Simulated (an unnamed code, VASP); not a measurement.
**ZrPdSe3: VASP beside the unnamed code**

File INCAR:

```
SYSTEM = ZrPdSe3
PREC = Accurate
ENCUT = 600
EDIFF = 1E-6
ISMEAR = 0
SIGMA = 0.1
LREAL = .False.
LASPH = .True.
NELM = 150
ALGO = Fast
ISIF = 3
LWAVE = .False.
LCHARG = .False.
ISPIN = 2
MAGMOM = 0 0.6 0.26 0.26 0.26
LORBIT = 11
LMAXMIX = 4
GGA = PE
IBRION = 2
NSW = 100
EDIFFG = -0.01
KPAR = 4
```

Contents of KPOINTS:

```
regular mesh
0
Gamma
  8 8 8
  0 0 0
```

The input POSCAR:

```
ZrPdSe3
1.0
    5.1886778351      0.0000000000      0.0000000000
    0.0000000000      5.1886778351      0.0000000000
    0.0000000000      0.0000000000      5.1886778351
Zr Pd Se
1 1 3
Direct
    0.0000000000      0.0000000000      0.0000000000
    0.5000000000      0.5000000000      0.5000000000
    0.5000000000      0.0000000000      0.0000000000
    0.0000000000      0.5000000000      0.0000000000
    0.0000000000      0.0000000000      0.5000000000
```

Input for the unnamed code:

```yaml
crystal:
  lattice:
    - [5.1886778351, 0.0, 0.0]
    - [0.0, 5.1886778351, 0.0]
    - [0.0, 0.0, 5.1886778351]
  atoms:
    - { symbol: Zr, position: [0.0, 0.0, 0.0] }
    - { symbol: Pd, position: [0.5, 0.5, 0.5], spin: 0.6 }
    - { symbol: Se, position: [0.5, 0.0, 0.0], spin: 0.26 }
    - { symbol: Se, position: [0.0, 0.5, 0.0], spin: 0.26 }
    - { symbol: Se, position: [0.0, 0.0, 0.5], spin: 0.26 }
basis:
  ecutwfc: 420
kpoints:
  mp_grid: { grid: [8, 8, 8] }
hamiltonian:
  xc: pbe
scf:
  occupations: { method: gaussian, width: 0.1 }
output:
  forces: true
  stress: true
  eigenvalues: true
  populations: true
magnetization:
  spin_polarized: true
relax:
  adjacent_minimum: "off"
  f_tol: 0.01
  max_steps: 80
  cell: { stress_tol: 0.05 }
```

Change from the starting cell: species swapped into the CuAgF3 type (Pm-3m, No. 221).

Alike in both runs: task relaxation of cell and atoms; functional PBE; k mesh 8 × 8 × 8; occupations gaussian, width 0.1 eV; collinear spin.

```csv
,VASP,unnamed code
version,VASP 6.6.1,unnamed code
potentials or method,"VASP PAW PBE potentials, release 64 (Zr_sv, Pd, Se)","scalar-relativistic, plane waves, PAW"
plane-wave cutoff (eV),600,420
valence electrons in the cell,40,78
```

|  | VASP | unnamed code | unnamed code less VASP |
| --- | --- | --- | --- |
| gap on the k mesh at the Fermi level, each at its own relaxed structure (eV) | none | none | - |
| net moment per atom (μB) | 0.17 | 0.16 | -0.002 |
| relaxed volume (Å³/atom) | 27.80 | 27.78 | -0.018 |
| relaxed length of the cell vector where the two differ most in proportion (Å) | 5.180 | 5.179 | -0.0011 |

A gap of «none» marks a metal or a gap that the smearing closes. VASP's potentials hold 40 valence electrons a cell and the unnamed code's 78, so a difference there can come from the potentials and not from the codes.

Time and hardware:

|  | VASP | unnamed code |
| --- | --- | --- |
| wall time | not given | 159 s |
| run on | 4 cores (one MPI rank each) | 1 thread |
| processor | virtual AMD Turin | Arm Neoverse V1 |
| launch command | `mpirun -np 4 vasp_std > vasp.out` | `dft run input.yaml --threads 1 --pin off --max-ram 2560MiB --backend cpu --events-out ev --progress --plain --runs-dir out` |

Each time is that of a single run on a host shared with other jobs, which can slow it. The unnamed code's time covers its whole relaxation, of 4 steps. The unnamed code was a development build. These times show the scale of the cost.
